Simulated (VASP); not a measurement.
# Li (Fd-3m) in VASP: further runs

Runs on Li. Level: PBE. Tasks: single point.

Program: VASP 6.6.1. These are calculated values, not measurements. Logs are shortened: lines on timing, memory, paths and dates and some standing lists are left out, and cuts for length are marked.

### Step 1. The cell of the first run

Symmetry: Fd-3m, No. 227, cubic system. The conventional cell has a = 5.940 Å, b = 5.940 Å, c = 5.940 Å, α = 90.00°, β = 90.00°, γ = 90.00°. Li (site symmetry -43m) has 4 Li at 2.57 Å within 3.4 Å.

This isn't the form of Li at room conditions, which is bcc.

### Step 2. Single point, PBE

Input file INCAR:

```
SYSTEM = Li
PREC = Accurate ; ENCUT = 520
EDIFF = 1E-7 ; ISMEAR = -1
SIGMA = 0.06122561905347299 ; LREAL = .FALSE.
LASPH = .TRUE. ; NELM = 60
ALGO = Normal ; ISIF = 2
LWAVE = .FALSE. ; LCHARG = .FALSE.
GGA = PE ; NBANDS = 10
```

Input file KPOINTS:

```
regular mesh
0
G
  32 32 32
  0 0 0
```

Input file POSCAR:

```
Li
1.0
    0.0000000000      2.9698616063      2.9698616063
    2.9698616063      0.0000000000      2.9698616063
    2.9698616063      2.9698616063      0.0000000000
Li
2
Direct
    0.0000000000      0.0000000000      0.0000000000
    0.2500000000      0.2500000000      0.2500000000
```

Potentials or basis: VASP PAW PBE potentials, release 64 (Li_sv).

The run is started by

```sh
cat potpaw_PBE.64/Li_sv/POTCAR > POTCAR
mpirun -np 1 vasp_std > vasp.out
```

OUTCAR:

```text
SYSTEM = Li
   PREC = Accurate
   ENCUT = 520
   EDIFF = 1E-7
   ISMEAR = -1
   LREAL = .FALSE.
   LASPH = .TRUE.
   NELM = 60
   ISIF = 2
   GGA = PE

 ion  position               nearest neighbor table
   1  0.000  0.000  0.000-   2 2.57   2 2.57   2 2.57   2 2.57
   2  0.250  0.250  0.250-   1 2.57   1 2.57   1 2.57   1 2.57

  LATTYP: Found a face centered cubic cell.
 ALAT       =     5.9397232126

  Lattice vectors:

 A1 = (   0.0000000000,   2.9698616063,   2.9698616063)
 A2 = (   2.9698616063,   0.0000000000,   2.9698616063)
 A3 = (   2.9698616063,   2.9698616063,   0.0000000000)

Analysis of symmetry for initial positions (statically):
=====================================================================
 Subroutine PRICEL returns:
 Original cell was already a primitive cell.

 Routine SETGRP: Setting up the symmetry group for a
 face centered cubic supercell.

 Subroutine GETGRP returns: Found 48 space group operations
 (whereof 24 operations were pure point group operations)
 out of a pool of 48 trial point group operations.

The static configuration has the point symmetry T_d .
 The point group associated with its full space group is O_h .

Analysis of symmetry for dynamics (positions and initial velocities):
=====================================================================
 Subroutine PRICEL returns:
 Original cell was already a primitive cell.

 Routine SETGRP: Setting up the symmetry group for a
 face centered cubic supercell.

 Subroutine GETGRP returns: Found 48 space group operations
 (whereof 24 operations were pure point group operations)
 out of a pool of 48 trial point group operations.

The dynamic configuration has the point symmetry T_d .
 The point group associated with its full space group is O_h .

 Subroutine INISYM returns: Found 48 space group operations
 (whereof 24 operations are pure point group operations),
 and found     1 'primitive' translations

----------------------------------------------------------------------------------------

                                     Primitive cell

  volume of cell :      52.3888

  direct lattice vectors                    reciprocal lattice vectors
     0.000000000  2.969861606  2.969861606    -0.168358013  0.168358013  0.168358013
     2.969861606  0.000000000  2.969861606     0.168358013 -0.168358013  0.168358013
     2.969861606  2.969861606  0.000000000     0.168358013  0.168358013 -0.168358013

  length of vectors
     4.200018562  4.200018562  4.200018562     0.291604633  0.291604633  0.291604633

  position of ions in fractional coordinates (direct lattice)
     0.000000000  0.000000000  0.000000000
     0.250000000  0.250000000  0.250000000

  ion indices of the primitive-cell ions
   primitive index   ion index
                 1           1
                 2           2

----------------------------------------------------------------------------------------

 KPOINTS: regular mesh

Automatic generation of k-mesh.
 Grid dimensions read from file:
 generate k-points for:   32   32   32

 Generating k-lattice:

  Cartesian coordinates                     Fractional coordinates (reciprocal lattice)
    -0.005261188  0.005261188  0.005261188     0.031250000  0.000000000  0.000000000
     0.005261188 -0.005261188  0.005261188     0.000000000  0.031250000  0.000000000
     0.005261188  0.005261188 -0.005261188     0.000000000  0.000000000  0.031250000

  Length of vectors
     0.009112645  0.009112645  0.009112645

  Shift w.r.t. Gamma in fractional coordinates (k-lattice)
     0.000000000  0.000000000  0.000000000

 Subroutine IBZKPT returns following result:
 ===========================================

 Found    897 irreducible k-points:

 Following reciprocal coordinates:
            Coordinates               Weight
  0.000000  0.000000  0.000000      1.000000
  0.031250  0.000000  0.000000      8.000000
  0.062500  0.000000  0.000000      8.000000
  0.093750  0.000000  0.000000      8.000000
  0.125000  0.000000  0.000000      8.000000
  0.156250  0.000000  0.000000      8.000000
[... 16 lines left out ...]
  0.187500  0.031250  0.000000     24.000000
  0.218750  0.031250  0.000000     24.000000
 [... further k-points ...]
   k-points           NKPTS =    897   k-points in BZ     NKDIM =    897   number of bands    NBANDS=     10
   number of dos      NEDOS =    301   number of ions     NIONS =      2
   total plane-waves  NPLWV =  32768
   dimension x,y,z NGX =    32 NGY =   32 NGZ =   32
   dimension x,y,z NGXF=    64 NGYF=   64 NGZF=   64
   ions per type =               2
   NGX,Y,Z   is equivalent  to a cutoff of  12.67, 12.67, 12.67 a.u.
   NGXF,Y,Z  is equivalent  to a cutoff of  25.33, 25.33, 25.33 a.u.
 SYSTEM =  Li
   PREC   = accura    normal or accurate (medium, high low for compatibility)
   ISTART =      0    job   : 0-new  1-cont  2-samecut
   ICHARG =      2    charge: 1-file 2-atom 10-const
   ISPIN  =      1    spin polarized calculation?
   LNONCOLLINEAR =      F non collinear calculations
   LSORBIT =      F    spin-orbit coupling
   LASPH  =      T    aspherical Exc in radial PAW
   ENCUT  =  520.0 eV  38.22 Ry    6.18 a.u.   7.81  7.81  7.81*2*pi/ulx,y,z
   NELM   =     60;   NELMIN=  2; NELMDL= -5     # of ELM steps
   EDIFF  = 0.1E-06   stopping-criterion for ELM
   LREAL  =      F    real-space projection
   EDIFFG = 0.1E-05   stopping-criterion for IOM
   NSW    =      0    number of steps for IOM
   IBRION =     -1    ionic relax: 0-MD 1-quasi-New 2-CG
   NFREE  =      0    steps in history (QN), initial steepest desc. (CG)
   ISIF   =      2    stress and relaxation
   ISYM   =      2    0-nonsym 1-usesym 2-fastsym
   POTIM  = 0.5000    time-step for ionic-motion
   TEBEG  =    0.0;   TEEND  =   0.0 temperature during run
   PSTRESS=    0.0 pullay stress
   NELECT =       6.0000    total number of electrons
   NUPDOWN=      -1.0000    fix difference up-down
   EMIN   =  10.00;   EMAX   =-10.00  energy-range for DOS
   EFERMI =   0.00;   METHOD = LEGACY
   ISMEAR =    -1;   SIGMA  =   0.06  broadening in eV -4-tet -1-fermi 0-gaus
   EFERMI_NEDOS =   21; number of points for ismear=-14 and -15
   IALGO  =     38    algorithm
   IMIX   =      4    mixing-type and parameters
     AMIX     =   0.40;   BMIX     =  1.00
     AMIX_MAG =   1.60;   BMIX_MAG =  1.00
  volume/ion in A,a.u.               =      26.19       176.77
  Fermi-wavevector in a.u.,A,eV,Ry     =   0.795022  1.502373  8.599694  0.632060
  Thomas-Fermi vector in A             =   1.901268
   LORBIT       =      0    0 simple, 1 ext, 2 COOP (PROOUT), +10 PAW based schemes
   GGA     = PE    functional components
   LHFCALC =     F    Hartree Fock is set to
   AEXX    =    0.0000 exact exchange contribution
   IVDW    =     0    specifies the selected vdW correction
   LEPSILON=     F    determine dielectric tensor
   LRPA    =     F    only Hartree local field effects (RPA)
 non-spin polarized calculation
  energy-cutoff  :      520.00
  volume of cell :       52.39
 maximum number of plane-waves:      1426
   NGX = 15   NGY = 15   NGZ = 15

 number of electron       6.0000021 magnetization

 Free energy of the ion-electron system (eV)
  ---------------------------------------------------
  ext. energy  EPLUGINS =         0.00000000
  ---------------------------------------------------
  free energy    TOTEN  =        -2.78516834 eV

  energy without entropy =       -2.77445736  energy(sigma->0) =       -2.77981285

 E-fermi :   0.1155     XC(G=0):  -6.4259

 val. band max:        0.1126581955   @ k =  -0.3750   0.2500   0.1250
 cond. band min:       0.1315606732   @ k =  -0.4375   0.2188   0.0312
 fundamental gap:      0.0189024777
 Fermi energy:         0.1154736328

 k-point     1 :       0.0000    0.0000    0.0000
  band No.  band energies     occupation
      1     -47.6567      2.00000
      2     -47.5855      2.00000
      3      -3.1880      2.00000
      4       5.6088      0.00000
      5       5.6088      0.00000
      6       5.6088      0.00000
      7       6.7185      0.00000
      8       6.7185      0.00000
      9       6.7185      0.00000
     10      11.3458      0.00000

 k-point     2 :       0.0312    0.0000    0.0000
  band No.  band energies     occupation
      1     -47.6566      2.00000
      2     -47.5856      2.00000
      3      -3.1782      2.00000
      4       5.4465      0.00000
      5       5.5656      0.00000
      6       5.5657      0.00000
      7       6.7717      0.00000
      8       6.7717      0.00000
      9       6.8629      0.00000
     10      11.1847      0.00000

 k-point     3 :       0.0625    0.0000    0.0000
  band No.  band energies     occupation
      1     -47.6562      2.00000
      2     -47.5860      2.00000
      3      -3.1490      2.00000
      4       5.0919      0.00000
      5       5.4568      0.00000
      6       5.4568      0.00000
      7       6.9086      0.00000
      8       6.9087      0.00000
      9       7.1637      0.00000
     10      10.9012      0.00000

 k-point     4 :       0.0938    0.0000    0.0000
  band No.  band energies     occupation
      1     -47.6556      2.00000
      2     -47.5866      2.00000
      3      -3.1002      2.00000
      4       4.6707      0.00000
      5       5.3169      0.00000
      6       5.3169      0.00000
      7       7.0887      0.00000
      8       7.0888      0.00000
      9       7.4954      0.00000
     10      10.6102      0.00000
[... 222 lines left out ...]
 k-point    22 :       0.1562    0.0312    0.0000
  band No.  band energies     occupation
      1     -47.6538      2.00000
      2     -47.5883      2.00000
      3      -2.9672      2.00000
      4       3.9230      0.00000
      5       4.8491      0.00000
      6       5.2308      0.00000
      7       7.1731      0.00000
      8       7.6449      0.00000
      9       8.0552      0.00000
     10       9.7655      0.00000

 k-point    23 :       0.1875    0.0312    0.0000
  band No.  band energies     occupation
      1     -47.6526      2.00000
      2     -47.5895      2.00000
      3      -2.8668      2.00000
      4       3.4714      0.00000
      5       4.7131      0.00000
      6       5.0933      0.00000
      7       7.3127      0.00000
      8       7.7820      0.00000
      9       8.3269      0.00000
     10       9.5905      0.00000

 k-point    24 :       0.2188    0.0312    0.0000
  band No.  band energies     occupation
      1     -47.6511      2.00000
      2     -47.5909      2.00000
      3      -2.7472      2.00000
      4       3.0227      0.00000
      5       4.5922      0.00000
      6       4.9605      0.00000
      7       7.3957      0.00000
      8       7.8522      0.00000
      9       8.5672      0.00000
     10       9.4816      0.00000

 [... further k-points ...]

------------------------ aborting loop because EDIFF is reached ----------------------------------------

  FORCE on cell =-STRESS in cart. coord.  units (eV):
  Direction    XX          YY          ZZ          XY          YZ          ZX
  --------------------------------------------------------------------------------------
  -------------------------------------------------------------------------------------
  Total       -0.0592580     -0.0592580     -0.0592580      0.0000000     -0.0000000      0.0000000
  in kB       -1.8122534     -1.8122534     -1.8122534      0.0000000     -0.0000000      0.0000000
  external PRESSURE =      -1.8122534 kB  Pullay stress =       0.0000000 kB

 VOLUME and BASIS-vectors are now :
 -----------------------------------------------------------------------------
  energy-cutoff  :      520.00
  volume of cell :       52.39
      direct lattice vectors                 reciprocal lattice vectors
     0.000000000  2.969861606  2.969861606    -0.168358013  0.168358013  0.168358013
     2.969861606  0.000000000  2.969861606     0.168358013 -0.168358013  0.168358013
     2.969861606  2.969861606  0.000000000     0.168358013  0.168358013 -0.168358013

 POSITION                                       TOTAL-FORCE (eV/Angst)
 -----------------------------------------------------------------------------------
      0.00000      0.00000      0.00000        -0.000000     -0.000000     -0.000000
      1.48493      1.48493      1.48493         0.000000      0.000000      0.000000
 -----------------------------------------------------------------------------------
    total drift:                                0.000000      0.000000      0.000000

  FREE ENERGIE OF THE ION-ELECTRON SYSTEM (eV)
  ---------------------------------------------------
  free  energy   TOTEN  =        -2.7851683388 eV

  energy  without entropy=       -2.7744573644  energy(sigma->0) =       -2.77981285
```

It took 4.2 min on 1 thread of Intel Xeon 6975P-C (Granite Rapids), shared host; peak memory 0.44 GiB.

Results:

```yaml
Free_energy: -2.7852 eV
Band_gap_on_the_k_mesh: zero (bands 3 and 4 overlap by 0.96 eV)
```

Levels at points of the mesh, in eV from the Fermi level:
```csv
k point,band 1,band 2,band 3,band 4,band 5,band 6,band 7
"(0.00, 0.00, 0.00)",-47.77,-47.70,-3.30,5.49,5.49,5.49,6.60
"(0.50, 0.00, 0.00)",-47.75,-47.72,-1.18,-0.34,4.15,4.15,6.93
"(0.50, 0.50, 0.00)",-47.74,-47.74,0.09,0.09,2.21,2.21,5.58
```

Caveat: the cutoff is under 1.25 times the usual one of these potentials, so pressure, stress and relaxed cells hold a basis-set (Pulay) error.

[end of part 1 of 2]
